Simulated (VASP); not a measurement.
Here is a VASP 6.6.1 calculation.

The input INCAR:

```
PREC = Accurate
ENCUT = 500
EDIFF = 1E-6
ISMEAR = 0
SIGMA = 0.1
LREAL = False
LASPH = True
NELM = 200
ALGO = Normal
ISIF = 2
LWAVE = False
LCHARG = False
GGA = PE
NBANDS = 33
GGA_COMPAT = False
LMAXMIX = 6
```

File KPOINTS:

```
regular mesh
0
Gamma
  12 12 4
```

POSCAR

```
Nd3Si2I
1.0
    4.1424072054      0.0000000000      0.0000000000
   -2.0712036027      3.5874298727      0.0000000000
    0.0000000000      0.0000000000     10.7107446701
Nd Si I
3 2 1
Direct
    0.3333333333      0.6666666667      0.1990027604
    0.0000000000      0.0000000000      0.5000000000
    0.6666666667      0.3333333333      0.8009972396
    0.3333333333      0.6666666667      0.6582117820
    0.6666666667      0.3333333333      0.3417882180
    0.0000000000      0.0000000000      0.0000000000
```

Potentials or basis: VASP PAW PBE potentials, release 64 (Nd_3, Si, I), 4f in core.

Run with:

```bash
$ cat potpaw_PBE.64/Nd_3/POTCAR potpaw_PBE.64/Si/POTCAR potpaw_PBE.64/I/POTCAR > POTCAR
$ mpirun -np 1 vasp_std > vasp.out
```

What does it give for the pressure?

7.6 GPa.

What does it give for the band gap on the k mesh?

Zero (bands 24 and 25 overlap by 0.40 eV).

What does it give for the largest force?

0.014 eV/Å.

Forces on the atoms (eV/Å):
```
Nd   0.000  0.000 -0.005
Nd   0.000  0.000  0.000
Nd   0.000  0.000  0.005
Si   0.000  0.000  0.014
Si   0.000  0.000 -0.014
I    0.000  0.000  0.000
```

Caveat: the cell stands under pressure; spin-orbit coupling is left out, which moves the levels of the heavy elements; the 4f electrons are frozen in the core, so they carry no moment and show no levels; the run has no spin polarisation. Spin polarisation is off, so any magnetic state and its effect on volume and gap are missing.

The PBE single point behind this (6 atoms in its input) took 4.9 min on one MPI rank of Intel Xeon Platinum 8259CL (Skylake/Cascade Lake). The host was shared with other jobs, which can slow a run.
